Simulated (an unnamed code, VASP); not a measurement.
**One calculation of Ti, two programs**

```
CELL_PARAMETERS angstrom
2.90044 0.00000 0.00000
-1.45022 2.51185 0.00000
0.00000 0.00000 4.59099
ATOMIC_POSITIONS crystal
Ti 0.25642 0.61037 0.25000
Ti 0.66667 0.33333 0.75000
```

Alike in both runs: task single point; functional PBEsol; k mesh 24 × 24 × 14; occupations gaussian, width 0.15 eV; no spin polarisation.

|  | VASP | unnamed code |
| --- | --- | --- |
| version | VASP 6.6.1 | unnamed code |
| potentials or method | VASP PAW PBE potentials, release 64 (Ti_sv) | scalar-relativistic, plane waves, PAW |
| plane-wave cutoff (eV) | 500 | 420 |
| valence electrons in the cell | 24 | 24 |

```csv
,VASP,unnamed code,unnamed code less VASP
gap on the k mesh at the Fermi level (eV),none,none,-
pressure (GPa),-0.5,-0.2,+0.28
"traceless stress, the component that is largest in VASP (GPa)",1.98,2.00,+0.022
rms of the force components (eV/Å),0.148,0.148,-0.0003
```

VASP's potentials were made for PBE, not for PBEsol. Atom by atom the forces differ by 0.000 eV/Å (rms over components). A gap of «none» marks a metal or a gap that the smearing closes.

Time and hardware:

- unnamed code: 12 s of wall time on 2 threads of an AMD EPYC 9R45 (Zen 5), started by `dft run input.yaml --threads 2 --pin off --max-ram 5120MiB --backend cpu --events-out ev --progress --plain --runs-dir out`.

Each time is that of a single run on a shared host, so it is rough. A run may also have computed things that aren't shown. The unnamed code was a development build.
